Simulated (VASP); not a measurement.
# ZnS (F-43m) in VASP: notebook

Runs on ZnS. Level: LDA. Tasks: vibrations by perturbation theory.

Everything below comes from runs of VASP 6.6.1. Logs are shortened: lines on timing, memory, paths and dates and some standing lists are left out, and cuts for length are marked.

### 1 The cell of the first run

Symmetry: F-43m, No. 216, cubic system. The conventional cell has a = 5.349 Å, b = 5.349 Å, c = 5.349 Å, α = 90.00°, β = 90.00°, γ = 90.00°. Within 3.1 Å of Zn (site symmetry -43m) lie 4 S at 2.32 Å. S (site symmetry -43m) has 4 Zn at 2.32 Å within 3.1 Å.

### 2 Vibrations by perturbation theory, LDA (19.13 Å³/atom)

INCAR

```
SYSTEM = ZnS
PREC = Accurate ; ENCUT = 500
EDIFF = 1E-8 ; ISMEAR = 0
SIGMA = 0.01 ; LREAL = .FALSE.
LASPH = .TRUE. ; NELM = 120
ALGO = Normal ; ISIF = 2
LWAVE = .FALSE. ; LCHARG = .TRUE.
GGA = CA ; IBRION = 8
NSW = 1 ; GGA_COMPAT = .FALSE.
```

KPOINTS

```
regular mesh
0
G
  6 6 6
  0 0 0
```

POSCAR

```
ZnS
1.0
    0.0000000000      2.6746928764      2.6746928764
    2.6746928764      0.0000000000      2.6746928764
    2.6746928764      2.6746928764      0.0000000000
Zn S
1 1
Direct
    0.7500000000      0.7500000000      0.7500000000
    0.0000000000      0.0000000000      0.0000000000
```

Potentials or basis: VASP PAW LDA potentials, release 64 (Zn, S).

On the command line:

```sh
$ cat potpaw_LDA.64/Zn/POTCAR potpaw_LDA.64/S/POTCAR > POTCAR
$ mpirun -np 1 vasp_std > vasp.out
```

OUTCAR:

```text
SYSTEM = ZnS
   PREC = Accurate
   ENCUT = 500
   EDIFF = 1E-8
   ISMEAR = 0
   LREAL = .FALSE.
   LASPH = .TRUE.
   NELM = 120
   ISIF = 2
   GGA = CA
   IBRION = 8
   NSW = 1

 ion  position               nearest neighbor table
   1  0.750  0.750  0.750-   2 2.32   2 2.32   2 2.32   2 2.32
   2  0.000  0.000  0.000-   1 2.32   1 2.32   1 2.32   1 2.32

  LATTYP: Found a face centered cubic cell.
 ALAT       =     5.3493857528

  Lattice vectors:

 A1 = (   0.0000000000,   2.6746928764,   2.6746928764)
 A2 = (   2.6746928764,   0.0000000000,   2.6746928764)
 A3 = (   2.6746928764,   2.6746928764,   0.0000000000)

Analysis of symmetry for initial positions (statically):
=====================================================================
 Subroutine PRICEL returns:
 Original cell was already a primitive cell.

 Routine SETGRP: Setting up the symmetry group for a
 face centered cubic supercell.

 Subroutine GETGRP returns: Found 24 space group operations
 (whereof 24 operations were pure point group operations)
 out of a pool of 48 trial point group operations.

The static configuration has the point symmetry T_d .

Analysis of symmetry for dynamics (positions and initial velocities):
=====================================================================
 Subroutine PRICEL returns:
 Original cell was already a primitive cell.

 Routine SETGRP: Setting up the symmetry group for a
 face centered cubic supercell.

 Subroutine GETGRP returns: Found 24 space group operations
 (whereof 24 operations were pure point group operations)
 out of a pool of 48 trial point group operations.

The dynamic configuration has the point symmetry T_d .

 Subroutine INISYM returns: Found 24 space group operations
 (whereof 24 operations are pure point group operations),
 and found     1 'primitive' translations

----------------------------------------------------------------------------------------

                                     Primitive cell

  volume of cell :      38.2694

  direct lattice vectors                    reciprocal lattice vectors
     0.000000000  2.674692876  2.674692876    -0.186937351  0.186937351  0.186937351
     2.674692876  0.000000000  2.674692876     0.186937351 -0.186937351  0.186937351
     2.674692876  2.674692876  0.000000000     0.186937351  0.186937351 -0.186937351

  length of vectors
     3.782586941  3.782586941  3.782586941     0.323784989  0.323784989  0.323784989

  position of ions in fractional coordinates (direct lattice)
     0.750000000  0.750000000  0.750000000
     0.000000000  0.000000000  0.000000000

  ion indices of the primitive-cell ions
   primitive index   ion index
                 1           1
                 2           2

----------------------------------------------------------------------------------------

 KPOINTS: regular mesh

Automatic generation of k-mesh.
 Grid dimensions read from file:
 generate k-points for:    6    6    6

 Generating k-lattice:

  Cartesian coordinates                     Fractional coordinates (reciprocal lattice)
    -0.031156225  0.031156225  0.031156225     0.166666667  0.000000000  0.000000000
     0.031156225 -0.031156225  0.031156225     0.000000000  0.166666667  0.000000000
     0.031156225  0.031156225 -0.031156225     0.000000000  0.000000000  0.166666667

  Length of vectors
     0.053964165  0.053964165  0.053964165

  Shift w.r.t. Gamma in fractional coordinates (k-lattice)
     0.000000000  0.000000000  0.000000000

 Subroutine IBZKPT returns following result:
 ===========================================

 Found     16 irreducible k-points:

 Following reciprocal coordinates:
            Coordinates               Weight
  0.000000  0.000000  0.000000      1.000000
  0.166667  0.000000  0.000000      8.000000
  0.333333  0.000000  0.000000      8.000000
  0.500000  0.000000  0.000000      4.000000
  0.166667  0.166667  0.000000      6.000000
  0.333333  0.166667  0.000000     24.000000
[... 8 lines left out ...]
 -0.333333  0.333333  0.166667     24.000000
 -0.333333  0.500000  0.166667     12.000000
   k-points           NKPTS =     16   k-points in BZ     NKDIM =     16   number of bands    NBANDS=     13
   number of dos      NEDOS =    301   number of ions     NIONS =      2
   total plane-waves  NPLWV =  21952
   dimension x,y,z NGX =    28 NGY =   28 NGZ =   28
   dimension x,y,z NGXF=    56 NGYF=   56 NGZF=   56
   ions per type =               1   1
   NGX,Y,Z   is equivalent  to a cutoff of  12.31, 12.31, 12.31 a.u.
   NGXF,Y,Z  is equivalent  to a cutoff of  24.61, 24.61, 24.61 a.u.
 SYSTEM =  ZnS
   PREC   = accura    normal or accurate (medium, high low for compatibility)
   ISTART =      0    job   : 0-new  1-cont  2-samecut
   ICHARG =      2    charge: 1-file 2-atom 10-const
   ISPIN  =      1    spin polarized calculation?
   LNONCOLLINEAR =      F non collinear calculations
   LSORBIT =      F    spin-orbit coupling
   LASPH  =      T    aspherical Exc in radial PAW
   ENCUT  =  500.0 eV  36.75 Ry    6.06 a.u.   6.90  6.90  6.90*2*pi/ulx,y,z
   NELM   =    120;   NELMIN=  2; NELMDL= -5     # of ELM steps
   EDIFF  = 0.1E-07   stopping-criterion for ELM
   LREAL  =      F    real-space projection
   EDIFFG = 0.1E-06   stopping-criterion for IOM
   NSW    =      1    number of steps for IOM
   IBRION =      8    ionic relax: 0-MD 1-quasi-New 2-CG
   NFREE  =      0    steps in history (QN), initial steepest desc. (CG)
   ISIF   =      2    stress and relaxation
   ISYM   =      2    0-nonsym 1-usesym 2-fastsym
   POTIM  = 0.5000    time-step for ionic-motion
   TEBEG  =    0.0;   TEEND  =   0.0 temperature during run
   PSTRESS=    0.0 pullay stress
   NELECT =      18.0000    total number of electrons
   NUPDOWN=      -1.0000    fix difference up-down
   EMIN   =  10.00;   EMAX   =-10.00  energy-range for DOS
   EFERMI =   0.00;   METHOD = LEGACY
   ISMEAR =     0;   SIGMA  =   0.01  broadening in eV -4-tet -1-fermi 0-gaus
   EFERMI_NEDOS =   21; number of points for ismear=-14 and -15
   IALGO  =     38    algorithm
   IMIX   =      4    mixing-type and parameters
     AMIX     =   0.40;   BMIX     =  1.00
     AMIX_MAG =   1.60;   BMIX_MAG =  1.00
  volume/ion in A,a.u.               =      19.13       129.13
  Fermi-wavevector in a.u.,A,eV,Ry     =   1.273156  2.405917 22.054053  1.620927
  Thomas-Fermi vector in A             =   2.405995
   LORBIT       =      0    0 simple, 1 ext, 2 COOP (PROOUT), +10 PAW based schemes
   GGA     = CA    functional components
   LHFCALC =     F    Hartree Fock is set to
   AEXX    =    0.0000 exact exchange contribution
   IVDW    =     0    specifies the selected vdW correction
   LEPSILON=     F    determine dielectric tensor
   LRPA    =     F    only Hartree local field effects (RPA)
 non-spin polarized calculation
 Gauss-broadening in eV      SIGMA  =   0.01
  energy-cutoff  :      500.00
  volume of cell :       38.27
 maximum number of plane-waves:       982
   NGX = 13   NGY = 13   NGZ = 13

--------------------------------------- Ionic step        1  -------------------------------------------

 number of electron      18.0000017 magnetization

 Free energy of the ion-electron system (eV)
  ---------------------------------------------------
  ext. energy  EPLUGINS =         0.00000000
  ---------------------------------------------------
  free energy    TOTEN  =        -8.19713765 eV

  energy without entropy =       -8.19713765  energy(sigma->0) =       -8.19713765

 E-fermi :   2.3174     XC(G=0): -10.1783

 val. band max:        2.2209707285   @ k =   0.0000   0.0000   0.0000
 cond. band min:       4.2446392055   @ k =   0.0000   0.0000   0.0000
 fundamental gap:      2.0236684771
 Fermi energy:         2.3174182699

 k-point     1 :       0.0000    0.0000    0.0000
  band No.  band energies     occupation
      1     -11.1054      2.00000
      2      -4.4047      2.00000
      3      -4.4047      2.00000
      4      -4.4047      2.00000
      5      -3.8880      2.00000
      6      -3.8880      2.00000
      7       2.2210      2.00000
      8       2.2210      2.00000
      9       2.2210      2.00000
     10       4.2446      0.00000
     11       8.4520      0.00000
     12       8.4520      0.00000
     13       8.4520      0.00000
[... 228 lines left out ...]
      2      -4.3204      2.00000
      3      -4.1006      2.00000
      4      -4.0088      2.00000
      5      -3.8637      2.00000
      6      -3.4966      2.00000
      7      -2.5899      2.00000
      8      -0.5941      2.00000
      9      -0.5508      2.00000
     10       6.8563      0.00000
     11       7.4977      0.00000
     12      11.1518      0.00000
     13      11.1546      0.00000

------------------------ aborting loop because EDIFF is reached ----------------------------------------

  FORCE on cell =-STRESS in cart. coord.  units (eV):
  Direction    XX          YY          ZZ          XY          YZ          ZX
  --------------------------------------------------------------------------------------
  -------------------------------------------------------------------------------------
  Total       -0.5163786     -0.5163786     -0.5163786     -0.0000000      0.0000000     -0.0000000
  in kB      -21.6185759    -21.6185759    -21.6185759     -0.0000000      0.0000000     -0.0000000
  external PRESSURE =     -21.6185759 kB  Pullay stress =       0.0000000 kB

 VOLUME and BASIS-vectors are now :
 -----------------------------------------------------------------------------
  energy-cutoff  :      500.00
  volume of cell :       38.27
      direct lattice vectors                 reciprocal lattice vectors
     0.000000000  2.674692876  2.674692876    -0.186937351  0.186937351  0.186937351
     2.674692876  0.000000000  2.674692876     0.186937351 -0.186937351  0.186937351
     2.674692876  2.674692876  0.000000000     0.186937351  0.186937351 -0.186937351

 POSITION                                       TOTAL-FORCE (eV/Angst)
 -----------------------------------------------------------------------------------
      4.01204      4.01204      4.01204         0.000000      0.000000      0.000000
      0.00000      0.00000      0.00000        -0.000000     -0.000000     -0.000000
 -----------------------------------------------------------------------------------
    total drift:                                0.000001      0.000001      0.000001

  FREE ENERGIE OF THE ION-ELECTRON SYSTEM (eV)
  ---------------------------------------------------
  free  energy   TOTEN  =        -8.1971376514 eV

  energy  without entropy=       -8.1971376514  energy(sigma->0) =       -8.19713765

[... ionic steps 2 to 3 ...]

--------------------------------------- Ionic step        4  -------------------------------------------

------------------------ aborting loop because EDIFF is reached ----------------------------------------

[... ionic steps 5 to 6 ...]

--------------------------------------- Ionic step        7  -------------------------------------------

 Free energy of the ion-electron system (eV)
  ---------------------------------------------------
  ---------------------------------------------------
  free energy    TOTEN  =        -0.10385804 eV

  energy without entropy =       -0.10385804

------------------------ aborting loop because EDIFF is reached ----------------------------------------

 INTERNAL STRAIN TENSOR  FOR ION    2  DIRECTION 1   (eV/Angst):
 -----------------------------------------------------------------------------
     0.00534  0.00000  0.00000
     0.00000  0.00852 -5.48188
     0.00000 -5.48188  0.00852

 INTERNAL STRAIN TENSOR FOR ION    2 for displacements in x,y,z  (eV/Angst):
          X           Y           Z          XY          YZ          ZX
  --------------------------------------------------------------------------------
  x     0.00000     0.00000     0.00000     0.00000    -5.48188     0.00000
  y     0.00000    -0.00000     0.00000     0.00000     0.00000    -5.48188
  z     0.00000     0.00000     0.00000    -5.48188     0.00000     0.00000

 SECOND DERIVATIVES (NOT SYMMETRIZED)
 ------------------------------------
               1X          1Y          1Z          2X          2Y          2Z
  1X    -6.137980    0.000000    0.000000    6.137980    0.000000    0.000000
  1Y     0.000000   -6.137980    0.000000    0.000000    6.137980    0.000000
  1Z     0.000000    0.000000   -6.137980    0.000000    0.000000    6.137980
  2X     6.095688    0.000000    0.000000   -6.095688    0.000000    0.000000
  2Y     0.000000    6.095688    0.000000    0.000000   -6.095688    0.000000
  2Z     0.000000    0.000000    6.095688    0.000000    0.000000   -6.095688

 Eigenvectors and eigenvalues of the dynamical matrix
 ----------------------------------------------------

   1 f  =    8.330749 THz    52.343639 2PiTHz  277.883870 cm-1    34.453193 meV
             X         Y         Z           dx          dy          dz
      4.012039  4.012039  4.012039     0.000000    0.574943    0.000000
      0.000000  0.000000  0.000000     0.000000   -0.818193    0.000000
[... 21 lines left out ...]
   6 f/i=    0.013547 THz     0.085121 2PiTHz    0.451895 cm-1     0.056028 meV
             X         Y         Z           dx          dy          dz
      4.012039  4.012039  4.012039     0.000000    0.000000    0.818193
      0.000000  0.000000  0.000000     0.000000    0.000000    0.574943

--------------------------------------------------------------------------------------------------------

 ELASTIC MODULI CONTR FROM IONIC RELAXATION (kBar)
 Direction    XX          YY          ZZ          XY          YZ          ZX
 --------------------------------------------------------------------------------
 XX          -0.0000     -0.0000     -0.0000      0.0000      0.0000      0.0000
 YY          -0.0000     -0.0000     -0.0000      0.0000      0.0000      0.0000
 ZZ          -0.0000     -0.0000     -0.0000      0.0000      0.0000      0.0000
 XY           0.0000      0.0000      0.0000   -205.1250      0.0000      0.0000
 YZ           0.0000      0.0000      0.0000      0.0000   -205.1250      0.0000
 ZX           0.0000      0.0000      0.0000      0.0000      0.0000   -205.1250
 --------------------------------------------------------------------------------
```

Run time: 66 s. Hardware: 1 thread of Intel Xeon (Emerald Rapids), shared host; peak memory 0.19 GiB.

What came out:

| Property | Result |
| --- | --- |
| Highest phonon frequency at Γ, LO-TO splitting left out | 278 cm⁻¹ |

Phonon frequencies in cm⁻¹ (negative: imaginary):
```csv
q point,frequencies
"(0.000, 0.000, 0.000)",0 0 0 278 278 278
```

Caveat: the cell stands under pressure or tension, which shifts response properties.

### 3 Vibrations by perturbation theory, LDA (18.02 Å³/atom)

This run uses another cell than the first one, of 18.02 Å³/atom.

INCAR

```
ALGO = Normal
EDIFF = 1E-8
ENCUT = 500
GGA_COMPAT = F
IBRION = 8
ISIF = 2
ISMEAR = 0
LASPH = T
LCHARG = F
LREAL = F
LWAVE = F
NELM = 120
NSW = 1
PREC = Accurate
SIGMA = 0.01
```

KPOINTS

```
k-points
0
Gamma
  6 6 6
```

POSCAR

```
ZnS
1.0
    0.0000000000      2.6217146701      2.6217146701
    2.6217146701      0.0000000000      2.6217146701
    2.6217146701      2.6217146701      0.0000000000
Zn S
1 1
Direct
    0.7500000000      0.7500000000      0.7500000000
    0.0000000000      0.0000000000      0.0000000000
```

Potentials or basis: VASP PAW LDA potentials, release 64 (Zn, S).

On the command line:

```sh
$ cat potpaw_LDA.64/Zn/POTCAR potpaw_LDA.64/S/POTCAR > POTCAR
$ mpirun -np 1 vasp_std > vasp.out
```

OUTCAR:

```text
EDIFF = 1E-8
   ENCUT = 500
   IBRION = 8
   ISIF = 2
   ISMEAR = 0
   LASPH = T
   LREAL = F
   NELM = 120
   NSW = 1
   PREC = Accurate

 ion  position               nearest neighbor table
   1  0.750  0.750  0.750-   2 2.27   2 2.27   2 2.27   2 2.27
   2  0.000  0.000  0.000-   1 2.27   1 2.27   1 2.27   1 2.27

  LATTYP: Found a face centered cubic cell.
 ALAT       =     5.2434293402

  Lattice vectors:

 A1 = (   0.0000000000,   2.6217146701,   2.6217146701)
 A2 = (   2.6217146701,   0.0000000000,   2.6217146701)
[... 499 lines left out ...]
  1X    -7.474540    0.000000    0.000000    7.474540    0.000000    0.000000
  1Y     0.000000   -7.474540    0.000000    0.000000    7.474540    0.000000
  1Z     0.000000    0.000000   -7.474540    0.000000    0.000000    7.474540
  2X     7.498199    0.000000    0.000000   -7.498199    0.000000    0.000000
  2Y     0.000000    7.498199    0.000000    0.000000   -7.498199    0.000000
  2Z     0.000000    0.000000    7.498199    0.000000    0.000000   -7.498199

 Eigenvectors and eigenvalues of the dynamical matrix
 ----------------------------------------------------

   1 f  =    9.224228 THz    57.957531 2PiTHz  307.687111 cm-1    38.148323 meV
             X         Y         Z           dx          dy          dz
      3.932572  3.932572  3.932572     0.000000    0.573004    0.000000
      0.000000  0.000000  0.000000     0.000000   -0.819553    0.000000
[... 21 lines left out ...]
   6 f/i=    0.006845 THz     0.043007 2PiTHz    0.228315 cm-1     0.028307 meV
             X         Y         Z           dx          dy          dz
      3.932572  3.932572  3.932572     0.000000    0.000000    0.819553
      0.000000  0.000000  0.000000     0.000000    0.000000    0.573004

--------------------------------------------------------------------------------------------------------

 ELASTIC MODULI CONTR FROM IONIC RELAXATION (kBar)
 Direction    XX          YY          ZZ          XY          YZ          ZX
 --------------------------------------------------------------------------------
 XX          -0.0000     -0.0000     -0.0000      0.0000      0.0000      0.0000
 YY          -0.0000     -0.0000     -0.0000      0.0000      0.0000      0.0000
 ZZ          -0.0000     -0.0000     -0.0000      0.0000      0.0000      0.0000
 XY           0.0000      0.0000      0.0000   -371.6348     -0.0000     -0.0000
 YZ           0.0000      0.0000      0.0000     -0.0000   -371.6348      0.0000
 ZX           0.0000      0.0000      0.0000     -0.0000      0.0000   -371.6348
 --------------------------------------------------------------------------------
```

OSZICAR:

```text
N       E                     dE             d eps       ncg     rms          rms(c)
DAV:   1     0.838372479245E+02    0.83837E+02   -0.87868E+03   416   0.163E+03
DAV:   2    -0.271319959937E+01   -0.86550E+02   -0.81103E+02   431   0.289E+02
DAV:   3    -0.857402091658E+01   -0.58608E+01   -0.58316E+01   541   0.737E+01
DAV:   4    -0.864003039658E+01   -0.66009E-01   -0.65987E-01   436   0.825E+00
[... 40 lines left out ...]
RMM:   9    -0.103744417848E+00    0.71288E-06   -0.73416E-08  2065   0.183E-04    0.648E-05
RMM:  10    -0.103744558865E+00   -0.14102E-06   -0.30892E-08  2084   0.674E-05    0.904E-06
RMM:  11    -0.103744619280E+00   -0.60415E-07   -0.21889E-08  2155   0.266E-05    0.642E-06
RMM:  12    -0.103744599517E+00    0.19763E-07    0.24003E-10  1936   0.851E-06    0.120E-06
RMM:  13    -0.103744596750E+00    0.27672E-08    0.14940E-10  1156   0.335E-06    0.615E-07
 Linear response finished
```

Run time: 84 s. Hardware: 1 thread of Intel Xeon (Emerald Rapids), shared host; peak memory 0.19 GiB.

What came out:

| Property | Result |
| --- | --- |
| Highest phonon frequency at Γ, LO-TO splitting left out | 308 cm⁻¹ |

Phonon frequencies in cm⁻¹ (negative: imaginary):
```tsv
q point	frequencies
(0.000, 0.000, 0.000)	0 0 0 308 308 308
```

Caveat: the cell stands under pressure or tension, which shifts response properties.
